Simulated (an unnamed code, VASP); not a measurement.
## Two plane-wave programs on HfH3

File INCAR:

```
SYSTEM = HfH3
PREC = Accurate
ENCUT = 520
EDIFF = 1E-7
ISMEAR = -1
SIGMA = 0.1
LREAL = .FALSE.
LASPH = .TRUE.
NELM = 60
ALGO = Normal
ISIF = 2
LWAVE = .FALSE.
LCHARG = .FALSE.
GGA = PS
NBANDS = 14
```

Contents of KPOINTS:

```
regular mesh
0
G
  8 8 8
  0 0 0
```

File POSCAR:

```
HfH3
1.0
    3.0845540000      0.0000000000      0.0000000000
    0.0000000000      3.0845540000      0.0000000000
    0.0000000000      0.0000000000      3.0845540000
Hf H
1 3
Direct
    0.0000000000      0.0000000000      0.0000000000
    0.0000000000      0.5000000000      0.5000000000
    0.5000000000      0.0000000000      0.5000000000
    0.5324195978      0.5000000000      0.0000000000
```

Input for the unnamed code:

```yaml
crystal:
  lattice:
    - [3.084554, 0.0, 0.0]
    - [0.0, 3.084554, 0.0]
    - [0.0, 0.0, 3.084554]
  atoms:
    - { symbol: Hf, position: [0.0, 0.0, 0.0] }
    - { symbol: H, position: [0.0, 0.5, 0.5] }
    - { symbol: H, position: [0.5, 0.0, 0.5] }
    - { symbol: H, position: [0.5324195977765344, 0.5, 0.0] }
basis:
  ecutwfc: 421.77648681281397
kpoints:
  mp_grid:
    grid: [8, 8, 8]
hamiltonian:
  xc: pbesol
scf:
  occupations:
    method: fermi_dirac
    width: 0.1
output:
  forces: true
```

Alike in both runs: task single point; functional PBEsol; k mesh 8 × 8 × 8; occupations fermi-dirac, width 0.1 eV; no spin polarisation.

|  | VASP | unnamed code |
| --- | --- | --- |
| version | VASP 6.6.1 | unnamed code |
| potentials or method | VASP PAW PBE potentials, release 64 (Hf_pv, H), cutoff 520 eV | plane waves, PAW |
| valence electrons in the cell | 13 | 29 |

```csv
,VASP,unnamed code,unnamed code less VASP
rms of the force components (eV/Å),0.102,0.101,-0.0009
```

VASP's potentials were made for PBE, not for PBEsol. Atom by atom the forces differ by 0.001 eV/Å (rms over components). VASP's potentials hold 13 valence electrons a cell and the unnamed code's 29, so a difference there can come from the potentials and not from the codes.

Neither program's run includes spin-orbit coupling.
